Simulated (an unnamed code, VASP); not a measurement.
## SiO2: VASP beside the unnamed code

```xyz
6
Lattice="4.0305 0.0000 0.0000 0.0000 4.0305 0.0000 0.0000 0.0000 2.8529" Properties=species:S:1:pos:R:3 pbc="T T T"
Si    2.0152    2.0152    1.4264
Si    0.0000    0.0000    0.0000
O     2.7989    2.7989    0.0000
O     0.7836    3.2469    1.4264
O     1.2316    1.2316    0.0000
O     3.2469    0.7836    1.4264
```

Alike in both runs: task single point; functional LDA; k mesh 6 × 6 × 8; occupations gaussian, width 0.05 eV; no spin polarisation.

|  | VASP | unnamed code |
| --- | --- | --- |
| version | VASP 6.6.1 | unnamed code |
| potentials or method | VASP PAW LDA potentials, release 64 (Si, O_h), cutoff 910 eV | scalar-relativistic, plane waves, PAW |
| valence electrons in the cell | 32 | 32 |

The unnamed code gave:

```
gap on the k mesh at the Fermi level (eV) : 5.21
least direct gap on the mesh (eV)         : 5.21
rms of the force components (eV/Å)        : 0.219
```

Question: What did VASP give for the same quantities?

Answer: gap on the k mesh at the Fermi level (eV): 5.19; least direct gap on the mesh (eV): 5.19; rms of the force components (eV/Å): 0.217.

LDA's correlation is that of Perdew and Zunger in VASP and of Perdew and Wang (1992) in the unnamed code. Atom by atom the forces differ by 0.003 eV/Å (rms over components).

Noted on VASP's run: the cutoff is short for stress, so the pressure is rough.

Cost of the runs:

|  | VASP | unnamed code |
| --- | --- | --- |
| wall time | not given | 3.6 s |
| run on | 1 core | 2 threads |
| processor | AMD EPYC 7R43 (Zen 3) | Arm Neoverse N1 |
| launch command | `mpirun -np 1 vasp_std > vasp.out` | `dft run input.yaml --threads 2 --pin off --max-ram 4096MiB --backend cpu --events-out ev --progress --plain --runs-dir out` |

Each run was timed once on a shared host, so it is rough. A run may also have computed things that aren't shown. The unnamed code was a development build.
